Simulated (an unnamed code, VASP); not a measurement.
## CuO: VASP and the unnamed code over several settings

```xyz
4
Lattice="2.3878 -1.7449 0.0000 2.3878 1.7449 0.0000 -0.8667 0.0000 5.1571" Properties=species:S:1:pos:R:3 pbc="T T T"
Cu    0.7605   -0.8724    2.5785
Cu    1.1939    0.8724    0.0000
O     1.7378    0.2848    3.8678
O     2.1711   -0.2848    1.2893
```

Single points on this cell with VASP 6.6.1 and the unnamed code. Each row is one pair of runs. Alike in all rows: spin: off; k mesh: 10 × 10 × 5; smearing: fermi-dirac, width 0.05 eV; the unnamed code's potentials, cutoff: unnamed-code PAW, 420 eV.

| level | VASP's potentials, cutoff | gap on the k mesh at the Fermi level (eV), VASP | gap on the k mesh at the Fermi level (eV), the unnamed code | pressure (GPa), VASP | pressure (GPa), the unnamed code | rms of the force components (eV/Å), VASP | rms of the force components (eV/Å), the unnamed code |
| --- | --- | --- | --- | --- | --- | --- | --- |
| revPBE | VASP PAW PBE potentials, release 64 (Cu_sv_GW, O), 820 eV | none | none | -0.9 | -0.1 | 0.153 | 0.154 |
| RPBE+D4 | VASP PAW PBE potentials, release 64 (Cu_sv_GW, O), 820 eV | none | ? | -7.9 | ? | 0.139 | ? |
| RPBE+D3(BJ) | VASP PAW PBE potentials, release 64 (Cu_sv_GW, O), 820 eV | none | none | -20.3 | -19.5 | 0.124 | 0.125 |
| SVWN5 | VASP PAW PBE potentials, release 64 (Cu_sv_GW, O_h), 1340 eV | none | none | -18.0 | -17.8 | 0.253 | 0.256 |

Q: Fill in what the unnamed code gave in row 2.

A: gap on the k mesh at the Fermi level (eV): none; pressure (GPa): -7.2; rms of the force components (eV/Å): 0.139.

A gap of «none» marks a metal or a gap that the smearing closes.

Wall times: RPBE+D3(BJ) single point in the unnamed code, 1.6 s on 2 threads; revPBE single point in the unnamed code, 5.6 s on 2 threads. Between them, the runs used 1 to 2 threads of various AMD EPYC, Arm Neoverse and Intel Xeon processors. The hosts were shared with other jobs. The unnamed code was a development build.
